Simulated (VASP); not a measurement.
Write the native input for VASP 6.6.1 that does the following.

* Task: single point
* Functional: PBEsol
* Potentials or basis: VASP PAW PBE potentials, release 64 (Fe, Co)
* Cutoff: 520 eV
* k mesh: 10 × 10 × 14
* Occupations: gaussian, width 0.1 eV
* Spin: no spin polarisation
* Dipole correction: no
* Further INCAR settings: ALGO = Fast; EDIFF = 1e-06; NBANDS = 24

The structure of Fe3Co lies in POSCAR:

```
Fe3Co
1.0
    4.1534610540      0.0000000000      0.0000000000
    0.0000000000      4.1534610540      0.0000000000
    0.0000000000      0.0000000000      2.9189838194
Fe Co
3 1
Direct
    0.5000000000      0.5000000000      0.0000000000
    0.5000000000      0.0000000000      0.5000000000
    0.0000000000      0.5000000000      0.5000000000
    0.0000000000      0.0000000000      0.0000000000
```

One way to write it, as run:

INCAR

```
SYSTEM = Fe3Co
PREC = Accurate ; ENCUT = 520
EDIFF = 1E-6 ; ISMEAR = 0
SIGMA = 0.1 ; LREAL = .FALSE.
LASPH = .TRUE. ; NELM = 80
ALGO = Fast ; ISIF = 2
LWAVE = .FALSE. ; LCHARG = .TRUE.
GGA = PS ; LELF = .TRUE.
LVHAR = .TRUE. ; NBANDS = 24
```

KPOINTS

```
regular mesh
0
G
  10 10 14
  0 0 0
```

Potentials or basis: VASP PAW PBE potentials, release 64 (Fe, Co).

Run with:

```console
$ cat potpaw_PBE.64/Fe/POTCAR potpaw_PBE.64/Co/POTCAR > POTCAR
$ mpirun -np 1 vasp_std > vasp.out
```

Results of the run:

```
Pressure : -38.6 GPa
```

Caveat: the PAW data sets were made with another functional, which shifts forces and pressure a little; the run has no spin polarisation.

It took 78 s on 1 thread of Intel(R) Xeon(R) 6975P-C (Granite Rapids), on a shared host, peak memory 0.3 GiB.
